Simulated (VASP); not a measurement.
The system is SmH3.

```
Sm H
1.0
     3.35785   -0.02379   -0.00294
    -0.02379    3.44453    0.01375
    -0.00588    0.02750    6.92349
Sm H
2 6
Direct
  0.05256 0.95310 0.02580
  0.05924 0.02712 0.49353
  0.48176 0.48032 0.98215
  0.52901 0.48536 0.51232
  0.48365 0.06902 0.24847
  0.47482 0.00042 0.74008
  0.92788 0.50344 0.24999
  0.99108 0.48122 0.74766
```

| Quantity | Value |
| --- | --- |
| Program | VASP 6.6.1 |
| Task | relaxation of cell and atoms |
| Functional | PBE |
| Potentials or basis | VASP PAW PBE potentials, release 64 (Sm_3, H), 4f in core |
| Cutoff | 500 eV |
| k mesh | 6 × 6 × 4 |
| Occupations | gaussian, width 0.2 eV |
| Spin | no spin polarisation |

At the start: pressure 1.4 GPa; volume 10.01 Å³/atom.

Task: Where does the relaxation end?

Result: Over 13 steps the energy falls by 96.8 meV/atom and the volume is 9.86 Å³/atom (-1.5 %); space group P1 (No. 1, to 0.1 Å) before, Pm-3m (No. 221, to 0.1 Å).

The path:
```
step  energy change (eV)  largest force (eV/Å)  pressure (GPa)  volume (Å³)
   1              0.0000                2.7632            1.35        80.07
   2             -0.4589                0.8891           -0.98        81.04
   3             -0.5108                0.9224           -1.62        81.50
   4             -0.6172                0.5721           -0.97        80.34
   5             -0.7116                0.3013            1.64        77.49
   6             -0.7132                0.2314            1.27        77.80
   7             -0.7495                0.1738            0.36        78.64
   8             -0.7553                0.1616           -0.12        79.13
   9             -0.7638                0.1188           -0.17        79.14
  10             -0.7692                0.1865           -0.22        79.15
  11             -0.7732                0.0852            0.09        78.82
  12             -0.7733                0.0649            0.06        78.85
  13             -0.7743                0.0191            0.04        78.87
```

Final structure:
```
Sm H
1.0
     3.40191    0.00002   -0.00169
    -0.00007    3.40440    0.00028
    -0.00147    0.00086    6.80978
Sm H
2 6
Direct
  0.99974 0.00183 0.00002
  0.00056 0.99914 0.50009
  0.49827 0.49836 0.99948
  0.50146 0.50165 0.50002
  0.49931 0.99977 0.25047
  0.50117 0.99922 0.74986
  0.99960 0.50054 0.25001
  0.99989 0.49948 0.75005
```

Timing: the PBE cell relaxation behind this (8 atoms in its input) took 6.6 min (wall time) on one MPI rank of AMD EPYC 9R45 (Zen 5). Launch command: `mpirun -np 1 vasp_std > vasp.out`. The host was shared with other jobs.
